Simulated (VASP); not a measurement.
Here is a VASP 6.6.1 calculation.

POSCAR

```
In3GaP4
1.0
   -2.8968491875      2.8968491875      5.7840335682
    2.8968491875     -2.8968491875      5.7840335682
    2.8968491875      2.8968491875     -5.7840335682
Ga P In
1 4 3
Direct
    0.0000000000      0.0000000000      0.0000000000
    0.3558855513      0.3558855513      0.4726534091
    0.1167678578      0.6441144487      0.0000000000
    0.8832321422      0.8832321422      0.5273465909
    0.6441144487      0.1167678578      0.0000000000
    0.7500000000      0.2500000000      0.5000000000
    0.5000000000      0.5000000000      0.0000000000
    0.2500000000      0.7500000000      0.5000000000
```

Contents of INCAR.step1:

```
  PREC = Accurate
  ENCUT = 520
  ISMEAR = -1
  SIGMA = 0.02
  LREAL = False
  LASPH = True
  NELM = 100
  NBANDS = 46
  GGA = PE
  ALGO = Normal
  EDIFF = 1E-4
  LWAVE = True
  LCHARG = False
```

Contents of INCAR.step2:

```
  PREC = Accurate
  ENCUT = 520
  EDIFF = 1E-6
  ISMEAR = -1
  SIGMA = 0.02
  LREAL = False
  LASPH = True
  NELM = 100
  ALGO = Normal
  ISIF = 2
  LWAVE = False
  LCHARG = False
  METAGGA = R2SCAN
  LMIXTAU = True
  NBANDS = 46
  ISTART = 1
```

KPOINTS

```
regular mesh
0
Gamma
  6 6 6
```

Potentials or basis: VASP PAW PBE potentials, release 64 (Ga_d, P, In_d).

Command:

```console
$ cat potpaw_PBE.64/Ga_d/POTCAR potpaw_PBE.64/P/POTCAR potpaw_PBE.64/In_d/POTCAR > POTCAR
$ cp INCAR.step1 INCAR
$ mpirun -np 1 vasp_std > vasp.out
$ cp INCAR.step2 INCAR
$ mpirun -np 1 vasp_std > vasp.out
```

**Question.** Estimate the pressure.

**Answer.** -0.1 GPa.

**Question.** Estimate the largest force.

**Answer.** 0.006 eV/Å.

Forces on the atoms (eV/Å):
```
Ga   0.000  0.000  0.000
P    0.003  0.003  0.004
P   -0.003  0.003 -0.004
P   -0.003 -0.003  0.004
P    0.003 -0.003 -0.004
In   0.000  0.000  0.000
In   0.000  0.000  0.000
In   0.000  0.000  0.000
```

Caveat: the PAW data sets were made with another functional, which shifts forces and pressure a little; spin-orbit coupling is left out, which moves the levels of the heavy elements.

Cost: the r2SCAN single point behind this (8 atoms in its input) took 26 min on one MPI rank of virtual AMD Turin. The host was shared with other jobs.
